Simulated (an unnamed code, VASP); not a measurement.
**Cu3O2: VASP beside the unnamed code**

File INCAR:

```
SYSTEM = Cu3O2
PREC     = Accurate       ! precision mode
ENCUT    = 820            ! plane-wave cutoff, eV
EDIFF    = 1E-6           ! SCF threshold, eV
ISMEAR   = 0              ! smearing method
SIGMA    = 0.15           ! smearing width, eV
LREAL    = .False.        ! projectors in reciprocal space
LASPH    = .True.         ! aspherical terms in the spheres
NELM     = 120            ! most SCF steps
ALGO     = Normal         ! electronic algorithm
ISIF     = 2              ! what is computed and relaxed
LWAVE    = .False.        ! write WAVECAR
LCHARG   = .False.        ! write CHGCAR
NBANDS   = 42             ! bands
GGA_COMPAT= .False.
```

File KPOINTS:

```
Automatic mesh
0
Gamma
  14 14 14
  0 0 0
```

Contents of POSCAR:

```
Cu3O2
1.0
   -1.9941000000      1.9941000000      3.5884925292
    1.9941000000     -1.9941000000      3.5884925292
    1.9941000000      1.9941000000     -3.5884925292
Cu O
3 2
Direct
    0.2500000000      0.7500000000      0.5000000000
    0.7500000000      0.2500000000      0.5000000000
    0.0000000000      0.0000000000      0.0000000000
    0.0000000000      0.5000000000      0.5000000000
    0.5000000000      0.0000000000      0.5000000000
```

Input for the unnamed code:

```yaml
crystal:
  lattice:
    - [-1.9941, 1.9941, 3.5884925292]
    - [1.9941, -1.9941, 3.5884925292]
    - [1.9941, 1.9941, -3.5884925292]
  atoms:
    - { symbol: Cu, position: [0.25, 0.75, 0.5] }
    - { symbol: Cu, position: [0.75, 0.25, 0.5] }
    - { symbol: Cu, position: [0.0, 0.0, 0.0] }
    - { symbol: O, position: [0.0, 0.5, 0.5] }
    - { symbol: O, position: [0.5, 0.0, 0.5] }
basis:
  ecutwfc: 520.0
kpoints:
  mp_grid: { grid: [14, 14, 14] }
hamiltonian:
  xc: lda
  pseudopotentials: { kind: paw, paw: { folder: soft_1 } }
scf:
  occupations: { method: gaussian, width: 0.15 }
output:
  forces: true
  stress: true
  eigenvalues: true
```

Alike in both runs: task single point; functional LDA; k mesh 14 × 14 × 14; occupations gaussian, width 0.15 eV; no spin polarisation.

```csv
,VASP,unnamed code
version,VASP 6.6.1,unnamed code
potentials or method,"VASP PAW LDA potentials, release 64 (Cu_sv_GW, O)","scalar-relativistic, plane waves, PAW"
plane-wave cutoff (eV),820,520
valence electrons in the cell,69,69
```

|  | VASP | unnamed code | unnamed code less VASP |
| --- | --- | --- | --- |
| gap on the k mesh at the Fermi level (eV) | none | none | - |
| pressure (GPa) | -4.4 | -4.3 | +0.11 |
| traceless stress, the component that is largest in VASP (GPa) | 1.67 | 0.61 | -1.058 |

The unnamed code warns that its potentials were made for another functional, while VASP's fit it. LDA's correlation is that of Perdew and Zunger in VASP and of Perdew and Wang (1992) in the unnamed code. A gap of «none» marks a metal or a gap that the smearing closes.

Time and hardware:

- unnamed code: 26 s of wall time on 4 threads of an Arm Neoverse N1, started by `dft run input.yaml --threads 4 --pin off --max-ram 8192MiB --backend cpu --events-out ev --progress --plain --runs-dir out`.

Each run was timed once on a shared host, so it is rough. A run may also have computed things that aren't shown. The unnamed code was a development build.
